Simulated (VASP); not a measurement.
Si3As:

```
Si As
1.0
     4.05771    0.00000    0.00000
     0.00000    4.05771    0.00000
     0.00000    0.00000    4.05771
Si As
3 1
Direct
  0.00000 0.50000 0.50000
  0.50000 0.00000 0.50000
  0.50000 0.50000 0.00000
  0.00000 0.00000 0.00000
```

The cell was generated, and may not be a known phase.

* Program: VASP 6.6.1
* Task: relaxation of cell and atoms
* Functional: PBE
* Potentials or basis: VASP PAW PBE potentials, release 64 (Si, As)
* Cutoff: 600 eV
* k mesh: 12 × 12 × 12
* Occupations: gaussian, width 0.1 eV
* Spin: no spin polarisation

At the start: pressure -2.0 GPa; volume 16.70 Å³/atom.

**Question.** Where does the relaxation end?

**Answer.** Over 3 steps the energy falls by 3.0 meV/atom and the volume is 16.24 Å³/atom (-2.8 %); space group Pm-3m (No. 221, to 0.1 Å) before and after.

Step by step:
```
step  energy change (eV)  largest force (eV/Å)  pressure (GPa)  volume (Å³)
   1              0.0000                0.0000           -2.01        66.81
   2             -0.0119                0.0000            0.18        64.80
   3             -0.0120                0.0000            0.00        64.95
```

Final structure:
```yaml
crystal:
  lattice:
    - [4.01972, 0.00000, 0.00000]
    - [0.00000, 4.01972, 0.00000]
    - [0.00000, 0.00000, 4.01972]
  atoms:
    - { symbol: Si, position: [0.00000, 0.50000, 0.50000] }
    - { symbol: Si, position: [0.50000, 0.00000, 0.50000] }
    - { symbol: Si, position: [0.50000, 0.50000, 0.00000] }
    - { symbol: As, position: [0.00000, 0.00000, 0.00000] }
```

Caveat: the highest band is partly filled, so the run has too few bands.

The PBE cell relaxation behind this (4 atoms in its input) took 79 s on one MPI rank of Intel Xeon 8481C. Command: `mpirun -np 1 vasp_std > vasp.out`. The host was shared with other jobs, which can slow a run.
